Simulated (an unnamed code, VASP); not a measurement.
HgS: VASP beside the unnamed code

File POSCAR:

```
HgS
1.0
    0.0000000000      2.9651871438      2.9651871438
    2.9651871438      0.0000000000      2.9651871438
    2.9651871438      2.9651871438      0.0000000000
Hg S
1 1
Direct
    0.0000000000      0.0000000000      0.0000000000
    0.2500000000      0.2500000000      0.2500000000
```

The input INCAR.step1:

```
  ALGO = Normal
  EDIFF = 1E-5
  ENCUT = 400
  GGA = PE
  GGA_COMPAT = F
  ISIF = 2
  ISMEAR = 0
  LASPH = T
  LCHARG = F
  LREAL = F
  LWAVE = T
  NBANDS = 16
  NELM = 120
  PREC = Accurate
  SIGMA = 0.01
```

The input INCAR.step2:

```
  AEXX = 0.25
  ALGO = Normal
  EDIFF = 1E-6
  ENCUT = 400
  GGA = PE
  GGA_COMPAT = F
  ISIF = 2
  ISMEAR = 0
  ISTART = 1
  LASPH = T
  LCHARG = F
  LHFCALC = T
  LREAL = F
  LWAVE = F
  NBANDS = 16
  NELM = 120
  PREC = Accurate
  PRECFOCK = Normal
  SIGMA = 0.01
```

KPOINTS

```
k-points
0
Gamma
  6 6 6
```

Input for the unnamed code:

```yaml
crystal:
  lattice:
    - [0.0, 2.9651871438, 2.9651871438]
    - [2.9651871438, 0.0, 2.9651871438]
    - [2.9651871438, 2.9651871438, 0.0]
  atoms:
    - { symbol: Hg, position: [0.0, 0.0, 0.0] }
    - { symbol: S, position: [0.25, 0.25, 0.25] }
kpoints:
  mp_grid: { grid: [6, 6, 6] }
  band_path:
    path:
      - [0.0, 0.0, 0.0]
      - [-0.5, -0.5, 0.0]
      - [-0.375, -0.375, 0.25]
      - [-0.375, 0.0, 0.375]
      - [0.0, 0.0, 0.5]
      - [-0.5, -0.25, 0.25]
    npoints: 1
hamiltonian:
  xc: pbe0
scf:
  occupations: { method: fixed }
  n_extra_bands: 4
output:
  forces: true
  stress: true
  eigenvalues: true
  write_density: true
  write_potential: true
  elf: true
  volumetric_format: npy
```

Alike in both runs: task single point; functional PBE0; k mesh 6 × 6 × 6; no spin polarisation.

```csv
,VASP,unnamed code
version,VASP 6.6.1,unnamed code
potentials or method,"VASP PAW PBE potentials, release 64 (Hg, S)","plane waves, PAW"
plane-wave cutoff (eV),400,420
occupations,"gaussian, width 0.01 eV",fixed
valence electrons in the cell,18,26
```

The unnamed code gave:

* gap on the k mesh at the Fermi level (eV): 0.95
* pressure (GPa): -0.3

Estimate VASP's values.

gap on the k mesh at the Fermi level (eV): 0.99; pressure (GPa): -0.2.

VASP's potentials hold 18 valence electrons a cell and the unnamed code's 26, so a difference there can come from the potentials and not from the codes. The unnamed code's warnings: little group invariance lost, stress exchange threshold loose, stress scf threshold loose.

Neither program's run includes spin-orbit coupling.

Cost of the runs:

|  | VASP | unnamed code |
| --- | --- | --- |
| wall time | not given | 53 s |
| run on | 1 core | 2 threads |
| processor | Intel Xeon Platinum 8375C (Ice Lake) | Arm Neoverse V1 |
| launch command | `mpirun -np 1 vasp_std > vasp.out` | `dft run input.yaml --threads 2 --pin off --max-ram 2211MiB --backend cpu --events-out ev --progress --plain --runs-dir out` |

Each run was timed once on a shared host, so it is rough. A time includes anything else that the run computed. The unnamed code was a development build.
